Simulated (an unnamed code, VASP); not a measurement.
# Ta3H in VASP and in the unnamed code

File INCAR:

```
SYSTEM = Ta3H
PREC     = Accurate       ! precision mode
ENCUT    = 520            ! plane-wave cutoff, eV
EDIFF    = 1E-6           ! SCF threshold, eV
ISMEAR   = 0              ! smearing method
SIGMA    = 0.1            ! smearing width, eV
LREAL    = .FALSE.        ! projectors in reciprocal space
LASPH    = .TRUE.         ! aspherical terms in the spheres
NELM     = 80             ! most SCF steps
ALGO     = Normal         ! electronic algorithm
ISIF     = 2              ! what is computed and relaxed
LWAVE    = .FALSE.        ! write WAVECAR
LCHARG   = .FALSE.        ! write CHGCAR
LDIPOL   = .TRUE.       
IDIPOL   = 3            
DIPOL    = 0.5 0.5 0.337
GGA      = CA             ! functional
NBANDS   = 44             ! bands
```

File KPOINTS:

```
regular mesh
0
G
  6 6 1
  0 0 0
```

File POSCAR:

```
Ta3H
1.0
    4.6002247492      0.0000000000      0.0000000000
   -2.3001123746      3.9839114959      0.0000000000
    0.0000000000      0.0000000000     22.4017722044
Ta H
6 2
Direct
    0.6666666667      0.3333333333      0.1785573018
    0.3333333333      0.6666666667      0.2204743848
    0.0000000000      0.0000000000      0.2623914678
    0.6666666667      0.3333333333      0.3016814391
    0.3333333333      0.6666666667      0.3385386112
    0.0000000000      0.0000000000      0.3750494438
    0.2049700398      0.6666666667      0.5089674201
    0.4616966269      0.6666666667      0.5089674201
```

Input for the unnamed code:

```yaml
crystal:
  lattice:
    - [4.6002247492, 0.0, 0.0]
    - [-2.3001123746, 3.9839114959, 0.0]
    - [0.0, 0.0, 22.4017722044]
  atoms:
    - { symbol: Ta, position: [0.6666666667, 0.3333333333, 0.1785573018] }
    - { symbol: Ta, position: [0.3333333333, 0.6666666667, 0.2204743848] }
    - { symbol: Ta, position: [0.0, 0.0, 0.2623914678] }
    - { symbol: Ta, position: [0.6666666667, 0.3333333333, 0.3016814391] }
    - { symbol: Ta, position: [0.3333333333, 0.6666666667, 0.3385386112] }
    - { symbol: Ta, position: [0.0, 0.0, 0.3750494438] }
    - { symbol: H, position: [0.2049700398, 0.6666666667, 0.5089674201] }
    - { symbol: H, position: [0.4616966269, 0.6666666667, 0.5089674201] }
basis:
  ecutwfc: 420
kpoints:
  mp_grid: { grid: [6, 6, 1] }
hamiltonian:
  xc: lda
  pseudopotentials: { kind: paw, paw: { folder: soft_1 } }
scf:
  occupations: { method: gaussian, width: 0.1 }
output:
  forces: true
  eigenvalues: true
efield:
  axis: 3
  dipole_correction: true
  ramp_width: 0.04
```

Alike in both runs: task single point; functional LDA; k mesh 6 × 6 × 1; occupations gaussian, width 0.1 eV; no spin polarisation.

|  | VASP | unnamed code |
| --- | --- | --- |
| version | VASP 6.6.1 | unnamed code |
| potentials or method | VASP PAW LDA potentials, release 64 (Ta_pv, H), cutoff 520 eV | scalar-relativistic, plane waves, PAW |
| valence electrons in the cell | 68 | 80 |

The unnamed code gave:

```
gap on the k mesh at the Fermi level (eV) : none
rms of the force components (eV/Å)        : 1.358
```

Task: Estimate VASP's values.

Result: gap on the k mesh at the Fermi level (eV): none; rms of the force components (eV/Å): 1.357.

LDA's correlation is that of Perdew and Zunger in VASP and of Perdew and Wang (1992) in the unnamed code. Atom by atom the forces differ by 0.026 eV/Å (rms over components). A gap of «none» marks a metal or a gap that the smearing closes. VASP's potentials hold 68 valence electrons a cell and the unnamed code's 80, so a difference there can come from the potentials and not from the codes. The unnamed code's warnings: vacuum below fermi.

Spin-orbit coupling is off throughout.

Time and hardware:

- unnamed code: 43 s of wall time on 1 thread of an Arm Neoverse V2, started by `dft run input.yaml --threads 1 --pin off --max-ram 3072MiB --backend cpu --events-out ev --progress --plain --runs-dir out`.

Each run was timed once on a shared host, so it is rough. A time includes anything else that the run computed. The unnamed code was a development build.
